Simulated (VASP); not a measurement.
# WO (P1) in VASP: single point with PBE

Aim: the single point of WO with PBE.

Program: VASP 6.6.1. These are calculated values, not measurements. Logs are shortened: lines on timing, memory, paths and dates and some standing lists are left out, and cuts for length are marked.

### Step 1. The cell of the first run

The typed cell holds 2 atoms: a = 4.200 Å, b = 4.200 Å, c = 4.200 Å, α = 90.00°, β = 90.00°, γ = 90.00°.

### Step 2. Single point, PBE

File INCAR:

```
SYSTEM = WO
PREC = Accurate
ENCUT = 600
EDIFF = 1E-6
ISMEAR = -1
SIGMA = 0.3
LREAL = .FALSE.
LASPH = .TRUE.
NELM = 120
ALGO = Normal
ISIF = 2
LWAVE = .FALSE.
LCHARG = .FALSE.
GGA = PE
NBANDS = 17
GGA_COMPAT = .FALSE.
```

File KPOINTS:

```
regular mesh
0
G
  1 1 1
  0 0 0
```

File POSCAR:

```
WO
1.0
    4.2000000000      0.0000000000      0.0000000000
    0.0000000000      4.2000000000      0.0000000000
    0.0000000000      0.0000000000      4.2000000000
W O
1 1
Direct
    0.0000000000      0.0000000000      0.0000000000
    0.2621694051      0.1573016431      0.1179762323
```

Potentials or basis: VASP PAW PBE potentials, release 64 (W_sv, O).

Started as:

```console
$ cat potpaw_PBE.64/W_sv/POTCAR potpaw_PBE.64/O/POTCAR > POTCAR
$ mpirun -np 1 vasp_gam > vasp.out
```

OUTCAR:

```text
SYSTEM = WO
   PREC = Accurate
   ENCUT = 600
   EDIFF = 1E-6
   ISMEAR = -1
   LREAL = .FALSE.
   LASPH = .TRUE.
   NELM = 120
   ISIF = 2
   GGA = PE

 ion  position               nearest neighbor table
   1  0.000  0.000  0.000-   2 1.38
   2  0.262  0.157  0.118-   1 1.38

  LATTYP: Found a simple cubic cell.
 ALAT       =     4.2000000000

  Lattice vectors:

 A1 = (   4.2000000000,   0.0000000000,   0.0000000000)
 A2 = (   0.0000000000,   4.2000000000,   0.0000000000)
 A3 = (   0.0000000000,   0.0000000000,   4.2000000000)

Analysis of symmetry for initial positions (statically):
=====================================================================
 Subroutine PRICEL returns:
 Original cell was already a primitive cell.

 Routine SETGRP: Setting up the symmetry group for a
 simple cubic supercell.

 Subroutine GETGRP returns: Found  1 space group operations
 (whereof  1 operations were pure point group operations)
 out of a pool of 48 trial point group operations.

The static configuration has the point symmetry C_1 .

Analysis of symmetry for dynamics (positions and initial velocities):
=====================================================================
 Subroutine PRICEL returns:
 Original cell was already a primitive cell.

 Routine SETGRP: Setting up the symmetry group for a
 simple cubic supercell.

 Subroutine GETGRP returns: Found  1 space group operations
 (whereof  1 operations were pure point group operations)
 out of a pool of 48 trial point group operations.

The dynamic configuration has the point symmetry C_1 .

 Subroutine INISYM returns: Found  1 space group operations
 (whereof  1 operations are pure point group operations),
 and found     1 'primitive' translations

----------------------------------------------------------------------------------------

                                     Primitive cell

  volume of cell :      74.0880

  direct lattice vectors                    reciprocal lattice vectors
     4.200000000  0.000000000  0.000000000     0.238095238  0.000000000  0.000000000
     0.000000000  4.200000000  0.000000000     0.000000000  0.238095238  0.000000000
     0.000000000  0.000000000  4.200000000     0.000000000  0.000000000  0.238095238

  length of vectors
     4.200000000  4.200000000  4.200000000     0.238095238  0.238095238  0.238095238

  position of ions in fractional coordinates (direct lattice)
     0.000000000  0.000000000  0.000000000
     0.262169405  0.157301643  0.117976232

  ion indices of the primitive-cell ions
   primitive index   ion index
                 1           1
                 2           2

----------------------------------------------------------------------------------------

 KPOINTS: regular mesh

Automatic generation of k-mesh.
 Grid dimensions read from file:
 generate k-points for:    1    1    1

 Generating k-lattice:

  Cartesian coordinates                     Fractional coordinates (reciprocal lattice)
     0.238095238  0.000000000  0.000000000     1.000000000  0.000000000  0.000000000
     0.000000000  0.238095238  0.000000000     0.000000000  1.000000000  0.000000000
     0.000000000  0.000000000  0.238095238     0.000000000  0.000000000  1.000000000

  Length of vectors
     0.238095238  0.238095238  0.238095238

  Shift w.r.t. Gamma in fractional coordinates (k-lattice)
     0.000000000  0.000000000  0.000000000

 Subroutine IBZKPT returns following result:
 ===========================================

 Found      1 irreducible k-points:

 Following reciprocal coordinates:
            Coordinates               Weight
  0.000000  0.000000  0.000000      1.000000
   k-points           NKPTS =      1   k-points in BZ     NKDIM =      1   number of bands    NBANDS=     17
   number of dos      NEDOS =    301   number of ions     NIONS =      2
   total plane-waves  NPLWV =  46656
   dimension x,y,z NGX =    36 NGY =   36 NGZ =   36
   dimension x,y,z NGXF=    72 NGYF=   72 NGZF=   72
   ions per type =               1   1
   NGX,Y,Z   is equivalent  to a cutoff of  14.25, 14.25, 14.25 a.u.
   NGXF,Y,Z  is equivalent  to a cutoff of  28.50, 28.50, 28.50 a.u.
 SYSTEM =  WO
   PREC   = accura    normal or accurate (medium, high low for compatibility)
   ISTART =      0    job   : 0-new  1-cont  2-samecut
   ICHARG =      2    charge: 1-file 2-atom 10-const
   ISPIN  =      1    spin polarized calculation?
   LNONCOLLINEAR =      F non collinear calculations
   LSORBIT =      F    spin-orbit coupling
   LASPH  =      T    aspherical Exc in radial PAW
   ENCUT  =  600.0 eV  44.10 Ry    6.64 a.u.   8.39  8.39  8.39*2*pi/ulx,y,z
   NELM   =    120;   NELMIN=  2; NELMDL= -5     # of ELM steps
   EDIFF  = 0.1E-05   stopping-criterion for ELM
   LREAL  =      F    real-space projection
   EDIFFG = 0.1E-04   stopping-criterion for IOM
   NSW    =      0    number of steps for IOM
   IBRION =     -1    ionic relax: 0-MD 1-quasi-New 2-CG
   NFREE  =      0    steps in history (QN), initial steepest desc. (CG)
   ISIF   =      2    stress and relaxation
   ISYM   =      2    0-nonsym 1-usesym 2-fastsym
   POTIM  = 0.5000    time-step for ionic-motion
   TEBEG  =    0.0;   TEEND  =   0.0 temperature during run
   PSTRESS=    0.0 pullay stress
   NELECT =      20.0000    total number of electrons
   NUPDOWN=      -1.0000    fix difference up-down
   EMIN   =  10.00;   EMAX   =-10.00  energy-range for DOS
   EFERMI =   0.00;   METHOD = LEGACY
   ISMEAR =    -1;   SIGMA  =   0.30  broadening in eV -4-tet -1-fermi 0-gaus
   EFERMI_NEDOS =   21; number of points for ismear=-14 and -15
   IALGO  =     38    algorithm
   IMIX   =      4    mixing-type and parameters
     AMIX     =   0.40;   BMIX     =  1.00
     AMIX_MAG =   1.60;   BMIX_MAG =  1.00
  volume/ion in A,a.u.               =      37.04       249.99
  Fermi-wavevector in a.u.,A,eV,Ry     =   1.058040  1.999406 15.231032  1.119449
  Thomas-Fermi vector in A             =   2.193335
   LORBIT       =      0    0 simple, 1 ext, 2 COOP (PROOUT), +10 PAW based schemes
   GGA     = PE    functional components
   LHFCALC =     F    Hartree Fock is set to
   AEXX    =    0.0000 exact exchange contribution
   IVDW    =     0    specifies the selected vdW correction
   LEPSILON=     F    determine dielectric tensor
   LRPA    =     F    only Hartree local field effects (RPA)
 non-spin polarized calculation
  energy-cutoff  :      600.00
  volume of cell :       74.09
 maximum number of plane-waves:      1259
 NGX is ok and might be reduce to    36
   NGX = 17   NGY = 17   NGZ = 17

 number of electron      20.0000002 magnetization

 Free energy of the ion-electron system (eV)
  ---------------------------------------------------
  ext. energy  EPLUGINS =         0.00000000
  ---------------------------------------------------
  free energy    TOTEN  =       -12.32013486 eV

  energy without entropy =      -11.64102021  energy(sigma->0) =      -11.98057754

 E-fermi :  -0.0367     XC(G=0):  -7.1298

 val. band max:       -0.3692079424   @ k =   0.0000   0.0000   0.0000
 cond. band min:       0.2940062297   @ k =   0.0000   0.0000   0.0000
 fundamental gap:      0.6632141721
 Fermi energy:        -0.0366531542

 k-point     1 :       0.0000    0.0000    0.0000
  band No.  band energies     occupation
      1     -75.3236      2.00000
      2     -42.6081      2.00000
      3     -38.9557      2.00000
      4     -38.8826      2.00000
      5     -19.6099      2.00000
      6      -8.5834      2.00000
      7      -8.2842      2.00000
      8      -6.8637      2.00000
      9      -2.0473      1.99755
     10      -0.3692      1.50370
     11       0.2940      0.49866
     12       2.9963      0.00008
     13       3.6199      0.00001
     14       4.5841      0.00000
     15       6.4679      0.00000
     16       7.3263      0.00000
     17       8.4752      0.00000

------------------------ aborting loop because EDIFF is reached ----------------------------------------

  FORCE on cell =-STRESS in cart. coord.  units (eV):
  Direction    XX          YY          ZZ          XY          YZ          ZX
  --------------------------------------------------------------------------------------
  -------------------------------------------------------------------------------------
  Total       37.2352077      9.8965861      2.6421083     23.2846342     10.6616663     17.3291980
  in kB      805.2235935    214.0169252     57.1364587    503.5378617    230.5620357    374.7495985
  external PRESSURE =     358.7923258 kB  Pullay stress =       0.0000000 kB

 VOLUME and BASIS-vectors are now :
 -----------------------------------------------------------------------------
  energy-cutoff  :      600.00
  volume of cell :       74.09
      direct lattice vectors                 reciprocal lattice vectors
     4.200000000  0.000000000  0.000000000     0.238095238  0.000000000  0.000000000
     0.000000000  4.200000000  0.000000000     0.000000000  0.238095238  0.000000000
     0.000000000  0.000000000  4.200000000     0.000000000  0.000000000  0.238095238

 POSITION                                       TOTAL-FORCE (eV/Angst)
 -----------------------------------------------------------------------------------
      0.00000      0.00000      0.00000       -36.011067    -22.005589    -16.308129
      1.10111      0.66067      0.49550        36.011067     22.005589     16.308129
 -----------------------------------------------------------------------------------
    total drift:                                0.000881     -0.000455     -0.000363

  FREE ENERGIE OF THE ION-ELECTRON SYSTEM (eV)
  ---------------------------------------------------
  free  energy   TOTEN  =       -12.3201348637 eV

  energy  without entropy=      -11.6410202137  energy(sigma->0) =      -11.98057754
```

Run time: 4.3 s. Hardware: 1 thread of AMD EPYC 7R43 (Zen 3), shared host; peak memory 0.16 GiB.

What came out:

```yaml
Free_energy: -12.3201 eV
Pressure: 35.9 GPa
Largest_force: 45.244 eV/Å
Band_gap_on_the_k_mesh: 0.66 eV
```

Forces on the atoms (eV/Å):
```
W   -36.011 -22.006 -16.308
O    36.011  22.006  16.308
```

Caveat: the k points lie up to 1.50 Å⁻¹ apart; spin-orbit coupling is left out, which moves the levels of the heavy elements; forces of over 1 eV/Å act on the atoms, so gaps and moduli don't describe the material at rest.
